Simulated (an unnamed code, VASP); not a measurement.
## One calculation of ZnSe, two programs

Contents of INCAR:

```
PREC = Accurate ; ENCUT = 500
EDIFF = 1E-6 ; ISMEAR = 0
SIGMA = 0.02 ; LREAL = F
LASPH = T ; NELM = 120
ALGO = Normal ; ISIF = 2
LWAVE = F ; LCHARG = F
NBANDS = 16 ; GGA_COMPAT = F
```

KPOINTS

```
Automatic mesh
0
Gamma
  8 8 8
```

The input POSCAR:

```
ZnSe
1.0
    0.0000000000      2.7836603605      2.7836603605
    2.7836603605      0.0000000000      2.7836603605
    2.7836603605      2.7836603605      0.0000000000
Zn Se
1 1
Direct
    0.0000000000      0.0000000000      0.0000000000
    0.2500000000      0.2500000000      0.2500000000
```

Input for the unnamed code:

```yaml
crystal:
  lattice:
    - [0.0, 2.7836603589, 2.7836603589]
    - [2.7836603589, 0.0, 2.7836603589]
    - [2.7836603589, 2.7836603589, 0.0]
  atoms:
    - { symbol: Zn, position: [0.0, 0.0, 0.0] }
    - { symbol: Se, position: [0.25, 0.25, 0.25] }
basis:
  ecutwfc: 420
kpoints:
  mp_grid: { grid: [8, 8, 8] }
  band_path:
    path:
      - [[0.0, 0.0, 0.0], [-0.5, -0.5, 0.0], [-0.375, -0.375, 0.25]]
      - [[-0.375, 0.0, 0.375], [0.0, 0.0, 0.0], [0.0, 0.0, 0.5], [-0.5, -0.25, 0.25], [-0.5, -0.5, 0.0]]
    npoints: 10
hamiltonian:
  xc: lda
  pseudopotentials: { kind: paw, paw: { folder: soft_1 } }
scf:
  occupations: { method: gaussian, width: 0.02 }
  n_extra_bands: 7
output:
  forces: true
  stress: true
  eigenvalues: true
```

Alike in both runs: task single point; functional LDA; k mesh 8 × 8 × 8; occupations gaussian, width 0.02 eV; no spin polarisation.

|  | VASP | unnamed code |
| --- | --- | --- |
| version | VASP 6.6.1 | unnamed code |
| potentials or method | VASP PAW LDA potentials, release 64 (Zn, Se), cutoff 500 eV | scalar-relativistic, plane waves, PAW |
| valence electrons in the cell | 18 | 28 |

VASP gave:

| Property | Result |
| --- | --- |
| gap on the k mesh at the Fermi level (eV) | 1.29 |
| least direct gap on the mesh (eV) | 1.29 |
| pressure (GPa) | 0.4 |

Task: What did the unnamed code give for the same quantities?

Result: gap on the k mesh at the Fermi level (eV): 1.25; least direct gap on the mesh (eV): 1.25; pressure (GPa): 0.0.

LDA's correlation is that of Perdew and Zunger in VASP and of Perdew and Wang (1992) in the unnamed code. VASP's potentials hold 18 valence electrons a cell and the unnamed code's 28, so a difference there can come from the potentials and not from the codes.

Cost of the runs:

|  | unnamed code | VASP |
| --- | --- | --- |
| wall time | 1.2 s | not given |
| run on | 8 threads | 1 core |
| processor | Arm Neoverse V1 | Intel Xeon 8259CL |
| launch command | `dft run input.yaml --threads 8 --pin off --max-ram 22528MiB --backend cpu --events-out ev --progress --plain --runs-dir out` | `mpirun -np 1 vasp_std > vasp.out` |

Each run was timed once on a shared host, so it is rough. A time includes anything else that the run computed. The unnamed code was a development build.
